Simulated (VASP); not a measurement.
# Li2O (I4/mmm) in VASP: single point with PBE

Aim: the single point of Li2O with PBE.

Everything below comes from runs of VASP 6.6.1. Logs are shortened: lines on timing, memory, paths and dates and some standing lists are left out, and cuts for length are marked.

### 1 The cell of the first run

The structure is tetragonal, space group I4/mmm (No. 139). Conventional cell: a = 3.369 Å, b = 3.369 Å, c = 4.626 Å, α = 90.00°, β = 90.00°, γ = 90.00°. Within 2.7 Å of Li (site symmetry -4m2) lie 4 O at 2.04 Å and 6 Li at 2.31 to 2.38 Å. Within 2.7 Å of O (site symmetry 4/mmm) lie 8 Li at 2.04 Å.

### 2 Single point, PBE (strain +0.030 along x and y, +0.000 along z)

Input file INCAR:

```
SYSTEM = Li2O
  PREC = Accurate
  ENCUT = 520
  EDIFF = 1E-7
  ISMEAR = 0
  SIGMA = 0.05
  LREAL = .FALSE.
  LASPH = .TRUE.
  NELM = 60
  ALGO = Normal
  ISIF = 2
  LWAVE = .FALSE.
  LCHARG = .FALSE.
  GGA = PE
  NBANDS = 13
```

Input file KPOINTS:

```
Automatic mesh
0
G
  8 8 8
  0 0 0
```

Input file POSCAR:

```
Li2O
1.0
    0.0000000000      2.3822360179      2.3128505028
    2.3822360179      0.0000000000      2.3128505028
    2.3822360179      2.3822360179      0.0000000000
Li O
2 1
Direct
    0.2500000000      0.2500000000      0.2500000000
    0.7500000000      0.7500000000      0.7500000000
    0.0000000000      0.0000000000      0.0000000000
```

Potentials or basis: VASP PAW PBE potentials, release 64 (Li_sv, O).

Command:

```bash
$ cat potpaw_PBE.64/Li_sv/POTCAR potpaw_PBE.64/O/POTCAR > POTCAR
$ mpirun -np 1 vasp_std > vasp.out
```

OUTCAR:

```text
SYSTEM = Li2O
   PREC = Accurate
   ENCUT = 520
   EDIFF = 1E-7
   ISMEAR = 0
   LREAL = .FALSE.
   LASPH = .TRUE.
   NELM = 60
   ISIF = 2
   GGA = PE

 ion  position               nearest neighbor table
   1  0.250  0.250  0.250-   3 2.04   3 2.04   3 2.04   3 2.04   2 2.31   2 2.31   2 2.38   2 2.38
                             2 2.38   2 2.38
   2  0.750  0.750  0.750-   3 2.04   3 2.04   3 2.04   3 2.04   1 2.31   1 2.31   1 2.38   1 2.38
                             1 2.38   1 2.38
   3  0.000  0.000  0.000-   2 2.04   2 2.04   2 2.04   1 2.04   2 2.04   1 2.04   1 2.04   1 2.04

  LATTYP: Found a body centered tetragonal cell.
 ALAT       =     3.3689904853
 C/A-ratio  =     1.3730228761

  Lattice vectors:

 A1 = (   0.0000000000,  -2.3822360179,  -2.3128505028)
 A2 = (   0.0000000000,   2.3822360179,  -2.3128505028)
 A3 = (   2.3822360179,   0.0000000000,   2.3128505028)

Analysis of symmetry for initial positions (statically):
=====================================================================
 Subroutine PRICEL returns:
 Original cell was already a primitive cell.

 Routine SETGRP: Setting up the symmetry group for a
 body centered tetragonal supercell.

 Subroutine GETGRP returns: Found 16 space group operations
 (whereof 16 operations were pure point group operations)
 out of a pool of 16 trial point group operations.

The static configuration has the point symmetry D_4h.

Analysis of symmetry for dynamics (positions and initial velocities):
=====================================================================
 Subroutine PRICEL returns:
 Original cell was already a primitive cell.

 Routine SETGRP: Setting up the symmetry group for a
 body centered tetragonal supercell.

 Subroutine GETGRP returns: Found 16 space group operations
 (whereof 16 operations were pure point group operations)
 out of a pool of 16 trial point group operations.

The dynamic configuration has the point symmetry D_4h.

 Subroutine INISYM returns: Found 16 space group operations
 (whereof 16 operations are pure point group operations),
 and found     1 'primitive' translations

----------------------------------------------------------------------------------------

                                     Primitive cell

  volume of cell :      26.2511

  direct lattice vectors                    reciprocal lattice vectors
     0.000000000  2.382236018  2.312850503    -0.209886844  0.209886844  0.216183450
     2.382236018  0.000000000  2.312850503     0.209886844 -0.209886844  0.216183450
     2.382236018  2.382236018  0.000000000     0.209886844  0.209886844 -0.216183450

  length of vectors
     3.320290032  3.320290032  3.368990485     0.367206017  0.367206017  0.367206017

  position of ions in fractional coordinates (direct lattice)
     0.250000000  0.250000000  0.250000000
     0.750000000  0.750000000  0.750000000
     0.000000000  0.000000000  0.000000000

  ion indices of the primitive-cell ions
   primitive index   ion index
                 1           1
                 2           2
                 3           3

----------------------------------------------------------------------------------------

 KPOINTS: Automatic mesh

Automatic generation of k-mesh.
 Grid dimensions read from file:
 generate k-points for:    8    8    8

 Generating k-lattice:

  Cartesian coordinates                     Fractional coordinates (reciprocal lattice)
    -0.026235856  0.026235856  0.027022931     0.125000000  0.000000000  0.000000000
     0.026235856 -0.026235856  0.027022931     0.000000000  0.125000000  0.000000000
     0.026235856  0.026235856 -0.027022931     0.000000000  0.000000000  0.125000000

  Length of vectors
     0.045900752  0.045900752  0.045900752

  Shift w.r.t. Gamma in fractional coordinates (k-lattice)
     0.000000000  0.000000000  0.000000000

 Subroutine IBZKPT returns following result:
 ===========================================

 Found     59 irreducible k-points:

 Following reciprocal coordinates:
            Coordinates               Weight
  0.000000  0.000000  0.000000      1.000000
  0.125000  0.000000  0.000000      8.000000
  0.250000  0.000000  0.000000      8.000000
  0.375000 -0.000000  0.000000      8.000000
  0.500000  0.000000  0.000000      4.000000
  0.125000  0.125000  0.000000      2.000000
[... 16 lines left out ...]
  0.250000  0.000000  0.125000     16.000000
  0.375000 -0.000000  0.125000     16.000000
 [... further k-points ...]
   k-points           NKPTS =     59   k-points in BZ     NKDIM =     59   number of bands    NBANDS=     13
   number of dos      NEDOS =    301   number of ions     NIONS =      3
   total plane-waves  NPLWV =  21952
   dimension x,y,z NGX =    28 NGY =   28 NGZ =   28
   dimension x,y,z NGXF=    56 NGYF=   56 NGZF=   56
   ions per type =               2   1
   NGX,Y,Z   is equivalent  to a cutoff of  14.02, 14.02, 13.82 a.u.
   NGXF,Y,Z  is equivalent  to a cutoff of  28.04, 28.04, 27.63 a.u.
 SYSTEM =  Li2O
   PREC   = accura    normal or accurate (medium, high low for compatibility)
   ISTART =      0    job   : 0-new  1-cont  2-samecut
   ICHARG =      2    charge: 1-file 2-atom 10-const
   ISPIN  =      1    spin polarized calculation?
   LNONCOLLINEAR =      F non collinear calculations
   LSORBIT =      F    spin-orbit coupling
   LASPH  =      T    aspherical Exc in radial PAW
   ENCUT  =  520.0 eV  38.22 Ry    6.18 a.u.   6.17  6.17  6.26*2*pi/ulx,y,z
   NELM   =     60;   NELMIN=  2; NELMDL= -5     # of ELM steps
   EDIFF  = 0.1E-06   stopping-criterion for ELM
   LREAL  =      F    real-space projection
   EDIFFG = 0.1E-05   stopping-criterion for IOM
   NSW    =      0    number of steps for IOM
   IBRION =     -1    ionic relax: 0-MD 1-quasi-New 2-CG
   NFREE  =      0    steps in history (QN), initial steepest desc. (CG)
   ISIF   =      2    stress and relaxation
   ISYM   =      2    0-nonsym 1-usesym 2-fastsym
   POTIM  = 0.5000    time-step for ionic-motion
   TEBEG  =    0.0;   TEEND  =   0.0 temperature during run
   PSTRESS=    0.0 pullay stress
   NELECT =      12.0000    total number of electrons
   NUPDOWN=      -1.0000    fix difference up-down
   EMIN   =  10.00;   EMAX   =-10.00  energy-range for DOS
   EFERMI =   0.00;   METHOD = LEGACY
   ISMEAR =     0;   SIGMA  =   0.05  broadening in eV -4-tet -1-fermi 0-gaus
   EFERMI_NEDOS =   21; number of points for ismear=-14 and -15
   IALGO  =     38    algorithm
   IMIX   =      4    mixing-type and parameters
     AMIX     =   0.40;   BMIX     =  1.00
     AMIX_MAG =   1.60;   BMIX_MAG =  1.00
  volume/ion in A,a.u.               =       8.75        59.05
  Fermi-wavevector in a.u.,A,eV,Ry     =   1.261110  2.383152 21.638674  1.590398
  Thomas-Fermi vector in A             =   2.394585
   LORBIT       =      0    0 simple, 1 ext, 2 COOP (PROOUT), +10 PAW based schemes
   GGA     = PE    functional components
   LHFCALC =     F    Hartree Fock is set to
   AEXX    =    0.0000 exact exchange contribution
   IVDW    =     0    specifies the selected vdW correction
   LEPSILON=     F    determine dielectric tensor
   LRPA    =     F    only Hartree local field effects (RPA)
 non-spin polarized calculation
 Gauss-broadening in eV      SIGMA  =   0.05
  energy-cutoff  :      520.00
  volume of cell :       26.25
 maximum number of plane-waves:       725
 NGX is ok and might be reduce to    28
   NGX = 13   NGY = 13   NGZ = 13

 number of electron      11.9999993 magnetization

 Free energy of the ion-electron system (eV)
  ---------------------------------------------------
  ext. energy  EPLUGINS =         0.00000000
  ---------------------------------------------------
  free energy    TOTEN  =       -14.32103228 eV

  energy without entropy =      -14.32103228  energy(sigma->0) =      -14.32103228

 E-fermi :   1.3844     XC(G=0):  -9.4905

 val. band max:        1.0767969352   @ k =   0.0000   0.0000   0.0000
 cond. band min:       5.8232762685   @ k =   0.5000   0.5000   0.0000
 fundamental gap:      4.7464793332
 Fermi energy:         1.3843512886

 k-point     1 :       0.0000    0.0000    0.0000
  band No.  band energies     occupation
      1     -42.1127      2.00000
      2     -41.8415      2.00000
      3     -14.3245      2.00000
      4       0.9958      2.00000
      5       0.9958      2.00000
      6       1.0768      2.00000
      7       5.8496      0.00000
      8      12.4104      0.00000
      9      12.6857      0.00000
     10      12.6857      0.00000
     11      19.0427      0.00000
     12      19.0427      0.00000
     13      20.0072      0.00000

 k-point     2 :       0.1250    0.0000    0.0000
  band No.  band energies     occupation
      1     -42.1008      2.00000
      2     -41.8504      2.00000
      3     -14.2950      2.00000
      4       0.5327      2.00000
      5       0.9227      2.00000
      6       0.9912      2.00000
      7       6.2727      0.00000
      8      12.4788      0.00000
      9      12.8182      0.00000
     10      12.8573      0.00000
     11      17.8152      0.00000
     12      18.2966      0.00000
     13      19.9008      0.00000

 k-point     3 :       0.2500    0.0000    0.0000
  band No.  band energies     occupation
      1     -42.0679      2.00000
      2     -41.8764      2.00000
      3     -14.2215      2.00000
      4      -0.4517      2.00000
      5       0.7560      2.00000
      6       0.8535      2.00000
      7       7.2691      0.00000
      8      12.2168      0.00000
      9      12.9869      0.00000
     10      13.1266      0.00000
     11      17.1286      0.00000
     12      17.3724      0.00000
     13      20.9824      0.00000
[... 305 lines left out ...]
 k-point    23 :       0.2500    0.0000    0.1250
  band No.  band energies     occupation
      1     -42.0750      2.00000
      2     -41.8696      2.00000
      3     -14.2316      2.00000
      4      -0.1158      2.00000
      5       0.6262      2.00000
      6       0.7490      2.00000
      7       6.9449      0.00000
      8      12.4438      0.00000
      9      12.9832      0.00000
     10      13.6146      0.00000
     11      15.2864      0.00000
     12      19.7449      0.00000
     13      21.3965      0.00000

 k-point    24 :       0.3750   -0.0000    0.1250
  band No.  band energies     occupation
      1     -42.0353      2.00000
      2     -41.9025      2.00000
      3     -14.1551      2.00000
      4      -0.9690      2.00000
      5       0.4846      2.00000
      6       0.5973      2.00000
      7       7.9409      0.00000
      8      11.6972      0.00000
      9      12.9941      0.00000
     10      13.6613      0.00000
     11      16.0679      0.00000
     12      19.2314      0.00000
     13      22.1384      0.00000

 [... further k-points ...]
[... 5 lines left out ...]
  --------------------------------------------------------------------------------------
  -------------------------------------------------------------------------------------
  Total       -0.9759668     -0.9759668     -0.1473744      0.0000000      0.0000000     -0.0000000
  in kB      -59.5660051    -59.5660051     -8.9946738      0.0000000      0.0000000     -0.0000000
  external PRESSURE =     -42.7088947 kB  Pullay stress =       0.0000000 kB

 VOLUME and BASIS-vectors are now :
 -----------------------------------------------------------------------------
  energy-cutoff  :      520.00
  volume of cell :       26.25
      direct lattice vectors                 reciprocal lattice vectors
     0.000000000  2.382236018  2.312850503    -0.209886844  0.209886844  0.216183450
     2.382236018  0.000000000  2.312850503     0.209886844 -0.209886844  0.216183450
     2.382236018  2.382236018  0.000000000     0.209886844  0.209886844 -0.216183450

 POSITION                                       TOTAL-FORCE (eV/Angst)
 -----------------------------------------------------------------------------------
      1.19112      1.19112      1.15643         0.000000      0.000000     -0.000000
      3.57335      3.57335      3.46928        -0.000000     -0.000000      0.000000
      0.00000      0.00000      0.00000         0.000000     -0.000000     -0.000000
 -----------------------------------------------------------------------------------
    total drift:                                0.000000      0.000000      0.000000

  FREE ENERGIE OF THE ION-ELECTRON SYSTEM (eV)
  ---------------------------------------------------
  free  energy   TOTEN  =       -14.3210322849 eV

  energy  without entropy=      -14.3210322849  energy(sigma->0) =      -14.32103228
```

It took 25 s on 1 thread of Intel Xeon Platinum 8259CL at 2.50GHz (Skylake/Cascade Lake), shared host; peak memory 0.15 GiB.

What came out:

* Free energy: -14.3210 eV
* Band gap on the k mesh: 4.75 eV, indirect (least direct gap 4.77 eV)

Levels at points of the mesh, in eV from the valence-band top:
```
           k point  band 3  band 4  band 5  band 6  band 7  band 8  band 9  band 10
(0.00, 0.00, 0.00)  -15.40   -0.08   -0.08    0.00    4.77   11.33   11.61    11.61
(0.50, 0.00, 0.00)  -15.19   -2.67   -0.54   -0.40    8.75    9.14   11.46    11.86
(0.50, 0.50, 0.00)  -15.11   -1.54   -1.43   -1.43    4.75   12.81   12.81    14.20
(0.50, 0.00, 0.50)  -15.15   -1.63   -1.29   -1.28    4.82   12.63   13.23    13.70
```

Caveat: the cell differs from its parent crystal (strain +0.030 along x and y, +0.000 along z); the cutoff is under 1.25 times the usual one of these potentials, so pressure, stress and relaxed cells hold a basis-set (Pulay) error.
